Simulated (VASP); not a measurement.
# V4O in VASP: further runs, part 3 of 3

VASP 6.6.1. Earlier steps stand in the parts before.

### 4 Single point, PBE

Contents of INCAR:

```
SYSTEM = V4O
PREC = Accurate ; ENCUT = 520
EDIFF = 1E-6 ; ISMEAR = 0
SIGMA = 0.1 ; LREAL = .False.
LASPH = .True. ; NELM = 80
ALGO = Normal ; ISIF = 2
LWAVE = .False. ; LCHARG = .False.
LDIPOL = .True. ; IDIPOL = 3
DIPOL = 0.5 0.5 0.348 ; GGA = PE
NBANDS = 37
```

Contents of KPOINTS:

```
Automatic mesh
0
Gamma
  9 9 1
  0 0 0
```

Contents of POSCAR:

```
V4O
1.0
    2.9971751491      0.0000000000      0.0000000000
    0.0000000000      2.9971751491      0.0000000000
    0.0000000000      0.0000000000     21.3333819395
V O
4 1
Direct
    0.5000000000      0.5000000000      0.1874995728
    0.0000000000      0.0000000000      0.2577457053
    0.5000000000      0.5000000000      0.3267158760
    0.0000000000      0.0000000000      0.3906263884
    0.5000000000      0.5000000000      0.5757822165
```

Potentials or basis: VASP PAW PBE potentials, release 64 (V_sv, O).

The run is started by

```console
$ cat potpaw_PBE.64/V_sv/POTCAR potpaw_PBE.64/O/POTCAR > POTCAR
$ mpirun -np 1 vasp_std > vasp.out
```

OUTCAR:

```text
SYSTEM = V4O
   PREC = Accurate
   ENCUT = 520
   EDIFF = 1E-6
   ISMEAR = 0
   LREAL = .False.
   LASPH = .True.
   NELM = 80
   ISIF = 2
   GGA = PE

 ion  position               nearest neighbor table
   1  0.500  0.500  0.187-   2 2.60   2 2.60   2 2.60   2 2.60
   2  0.000  0.000  0.258-   3 2.58   3 2.58   3 2.58   3 2.58   1 2.60   1 2.60   1 2.60   1 2.60
                             4 2.83
   3  0.500  0.500  0.327-   4 2.52   4 2.52   4 2.52   4 2.52   2 2.58   2 2.58   2 2.58   2 2.58

   4  0.000  0.000  0.391-   3 2.52   3 2.52   3 2.52   3 2.52   2 2.83
   5  0.500  0.500  0.576-

  LATTYP: Found a simple tetragonal cell.
 ALAT       =     2.9971751491
 C/A-ratio  =     7.1178295823

  Lattice vectors:

 A1 = (   2.9971751491,   0.0000000000,   0.0000000000)
 A2 = (   0.0000000000,   2.9971751491,   0.0000000000)
 A3 = (   0.0000000000,   0.0000000000,  21.3333819395)

Analysis of symmetry for initial positions (statically):
=====================================================================
 Subroutine PRICEL returns:
 Original cell was already a primitive cell.

 Routine SETGRP: Setting up the symmetry group for a
 simple tetragonal supercell.

 Subroutine GETGRP returns: Found  8 space group operations
 (whereof  8 operations were pure point group operations)
 out of a pool of 16 trial point group operations.

The static configuration has the point symmetry C_4v.

Analysis of symmetry for dynamics (positions and initial velocities):
=====================================================================
 Subroutine PRICEL returns:
 Original cell was already a primitive cell.

 Routine SETGRP: Setting up the symmetry group for a
 simple tetragonal supercell.

 Subroutine GETGRP returns: Found  8 space group operations
 (whereof  8 operations were pure point group operations)
 out of a pool of 16 trial point group operations.

The dynamic configuration has the point symmetry C_4v.
[... 120 lines left out ...]
   GGA     = PE    functional components
   LHFCALC =     F    Hartree Fock is set to
   AEXX    =    0.0000 exact exchange contribution
   IVDW    =     0    specifies the selected vdW correction
   LEPSILON=     F    determine dielectric tensor
   LRPA    =     F    only Hartree local field effects (RPA)
 non-spin polarized calculation
 Gauss-broadening in eV      SIGMA  =   0.10
  energy-cutoff  :      520.00
  volume of cell :      191.64
 maximum number of plane-waves:      5215
 NGX is ok and might be reduce to    24
   NGX = 11   NGY = 11   NGZ = 79

 dipolmoment           0.000000      0.000000     -0.230182 electrons x Angstroem

 number of electron      57.9999986 magnetization

 dipolmoment           0.000000      0.000000      0.271621 electrons x Angstroem

 Free energy of the ion-electron system (eV)
  ---------------------------------------------------
  ext. energy  EPLUGINS =         0.00000000
  ---------------------------------------------------
  free energy    TOTEN  =       -34.37591637 eV

  energy without entropy =      -34.31716737  energy(sigma->0) =      -34.34654187

 E-fermi :  -1.2721     XC(G=0):  -5.5610

 val. band max:       -1.2762252738   @ k =   0.0000   0.0000   0.0000
 cond. band min:      -1.2683567529   @ k =   0.1111   0.0000   0.0000
 fundamental gap:      0.0078685209
 Fermi energy:        -1.2721186385

 k-point     1 :       0.0000    0.0000    0.0000
  band No.  band energies     occupation
      1     -65.6011      2.00000
      2     -65.5666      2.00000
      3     -65.1618      2.00000
      4     -64.9294      2.00000
      5     -39.5469      2.00000
      6     -39.4945      2.00000
[... 589 lines left out ...]
     36       1.0166      0.00000
     37       1.0432      0.00000

------------------------ aborting loop because EDIFF is reached ----------------------------------------

 vacuum level on the upper side and lower side of the slab       (xc-potential included)         2.306        -3.067

  FORCE on cell =-STRESS in cart. coord.  units (eV):
  Direction    XX          YY          ZZ          XY          YZ          ZX
  --------------------------------------------------------------------------------------
  -------------------------------------------------------------------------------------
  Total       -5.1420882     -5.1420882     -2.2190060      0.0000000      0.0000000      0.0000000
  in kB      -42.9898718    -42.9898718    -18.5517597      0.0000000      0.0000000      0.0000000
  external PRESSURE =     -34.8438345 kB  Pullay stress =       0.0000000 kB

 VOLUME and BASIS-vectors are now :
 -----------------------------------------------------------------------------
  energy-cutoff  :      520.00
  volume of cell :      191.64
      direct lattice vectors                 reciprocal lattice vectors
     2.997175149  0.000000000  0.000000000     0.333647501  0.000000000  0.000000000
     0.000000000  2.997175149  0.000000000     0.000000000  0.333647501  0.000000000
     0.000000000  0.000000000 21.333381940     0.000000000  0.000000000  0.046874893

 POSITION                                       TOTAL-FORCE (eV/Angst)
 -----------------------------------------------------------------------------------
      1.49859      1.49859      4.00000        -0.000000      0.000000      0.548804
      0.00000      0.00000      5.49859         0.000000      0.000000     -0.574639
      1.49859      1.49859      6.96995        -0.000000     -0.000000     -0.075183
      0.00000      0.00000      8.33338        -0.000000      0.000000      0.492879
      1.49859      1.49859     12.28338         0.000000      0.000000     -0.391860
 -----------------------------------------------------------------------------------
    total drift:                                0.000000     -0.000000      0.001209

  FREE ENERGIE OF THE ION-ELECTRON SYSTEM (eV)
  ---------------------------------------------------
  free  energy   TOTEN  =       -34.3759163674 eV

  energy  without entropy=      -34.3171673651  energy(sigma->0) =      -34.34654187

 vacuum level on the upper side and lower side of the slab         7.795         2.297
```

stdout:

```text
POSCAR found type information on POSCAR V O
 POSCAR found :  2 types and       5 ions
 scaLAPACK will be used
 LDA part: xc-table for (Slater+PW92), standard interpolation
 POSCAR, INCAR and KPOINTS ok, starting setup
 FFT: planning ... GRIDC
 FFT: planning ... GRID_SOFT
 FFT: planning ... GRID
 WAVECAR not read
 entering main loop
```

Run time: 5.2 min. Hardware: 1 thread of Intel Xeon Platinum 8375C at 2.90GHz (Ice Lake), shared host; peak memory 0.33 GiB.

What came out:

```
Free energy            : -34.3759 eV
Largest force          : 0.575 eV/Å
Band gap on the k mesh : zero (bands 29 and 30 overlap by 0.29 eV)
```

Forces on the atoms (eV/Å):
```
V    0.000  0.000  0.549
V    0.000  0.000 -0.575
V    0.000  0.000 -0.075
V    0.000  0.000  0.493
O    0.000  0.000 -0.392
```

Levels at points of the mesh, in eV from the Fermi level:
| k point | band 25 | band 26 | band 27 | band 28 | band 29 | band 30 | band 31 | band 32 | band 33 | band 34 |
| --- | --- | --- | --- | --- | --- | --- | --- | --- | --- | --- |
| (0.00, 0.00, 0.00) | -0.05 | 0.00 | 0.14 | 0.14 | 0.18 | 0.26 | 0.26 | 0.35 | 0.35 | 0.88 |

Caveat: the run has no spin polarisation. With open d or f shells a metallic result of PBE can be an artefact of self-interaction; +U or a hybrid may open a gap.

### 5 Single point, PBE

Contents of INCAR:

```
ALGO = Normal
DIPOL = 0.5 0.5 0.319
EDIFF = 1E-6
ENCUT = 520
GGA = PE
IDIPOL = 3
ISIF = 2
ISMEAR = 0
LASPH = True
LCHARG = False
LDIPOL = True
LREAL = False
LWAVE = False
NBANDS = 37
NELM = 100
PREC = Accurate
SIGMA = 0.1
```

Contents of KPOINTS:

```
k-points
0
Gamma
  9 9 1
```

Edit POSCAR of step 4 so:

```diff
@@ -12,2 +12,2 @@
     0.0000000000      0.0000000000      0.3906263884
-    0.5000000000      0.5000000000      0.5757822165
+    0.5000000000      0.5000000000      0.4318762944
```

The run is started by

```console
$ cat potpaw_PBE.64/V_sv/POTCAR potpaw_PBE.64/O/POTCAR > POTCAR
$ mpirun -np 1 vasp_std > vasp.out
```

Wall time 3.5 min (1 thread of Intel Xeon Platinum 8375C at 2.90GHz (Ice Lake), shared host); peak memory 0.32 GiB.

The run converged. Its results:

* Free energy: -42.1454 eV
* Largest force: 3.674 eV/Å
* Band gap on the k mesh: zero (filled and empty bands overlap)

Forces in eV/Å, atoms in the order of the input:
```
V    0.000  0.000  0.700
V    0.000  0.000 -0.635
V    0.000  0.000 -0.907
V    0.000  0.000  3.674
O    0.000  0.000 -2.832
```

Levels at points of the mesh, in eV from the Fermi level:
```
           k point  band 25  band 26  band 27  band 28  band 29  band 30  band 31  band 32  band 33  band 34
(0.00, 0.00, 0.00)    -2.05    -0.18    -0.16    -0.03    -0.01    -0.01     0.21     0.21     0.76     0.80
```

Caveat: the run has no spin polarisation. With open d or f shells a metallic result of PBE can be an artefact of self-interaction; +U or a hybrid may open a gap.

### 6 The runs side by side

```csv
cell,gap on the mesh (eV),largest force (eV/Å)
"as given, atomic positions A",none,3.67
"as given, atomic positions B",none,4.56
"as given, atomic positions C",none,0.57
```

Alike in all rows: task single point; level PBE; potentials or basis VASP PAW PBE potentials, release 64 (V_sv, O); no spin polarisation; k mesh 9 × 9 × 1; cutoff (eV) 520; smearing gaussian 0.1 eV.

Caveats: the run has no spin polarisation.

Absolute energies hang on the potentials; compare differences alone.
